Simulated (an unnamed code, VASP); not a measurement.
**Two plane-wave programs on HRh8**

```
Rh H
1.0
     5.36502    0.00000    0.00000
     0.00000    3.79364    0.00000
     0.00000    0.00000   21.24008
Rh H
8 1
Direct
  0.25000 0.50000 0.18832
  0.75000 0.50000 0.18832
  0.00000 0.00000 0.25147
  0.50000 0.00000 0.25147
  0.25000 0.50000 0.31535
  0.75000 0.50000 0.31535
  0.00000 0.00000 0.37383
  0.50000 0.00000 0.37383
  0.16667 0.25000 0.52919
```

Alike in both runs: task single point; functional PBE; dispersion D3(BJ); k mesh 5 × 7 × 1; occupations gaussian, width 0.1 eV; no spin polarisation.

|  | VASP | unnamed code |
| --- | --- | --- |
| version | VASP 6.6.1 | unnamed code |
| potentials or method | VASP PAW PBE potentials, release 64 (Rh_pv, H) | scalar-relativistic, plane waves, PAW |
| plane-wave cutoff (eV) | 520 | 420 |
| valence electrons in the cell | 121 | 137 |

The unnamed code gave:

```
gap on the k mesh at the Fermi level (eV) : none
rms of the force components (eV/Å)        : 0.273
```

Task: What did VASP give for the same quantities?

Result: gap on the k mesh at the Fermi level (eV): none; rms of the force components (eV/Å): 0.274.

Atom by atom the forces differ by 0.002 eV/Å (rms over components). A gap of «none» marks a metal or a gap that the smearing closes. VASP's potentials hold 121 valence electrons a cell and the unnamed code's 137, so a difference there can come from the potentials and not from the codes.

How long it took:

- unnamed code: 48 s of wall time on 2 threads of an Arm Neoverse V1, started by `dft run input.yaml --threads 2 --pin off --max-ram 6144MiB --backend cpu --events-out ev --progress --plain --runs-dir out`.

Each time is that of a single run on a host shared with other jobs, which can slow it. A time includes anything else that the run computed. The unnamed code was a development build.
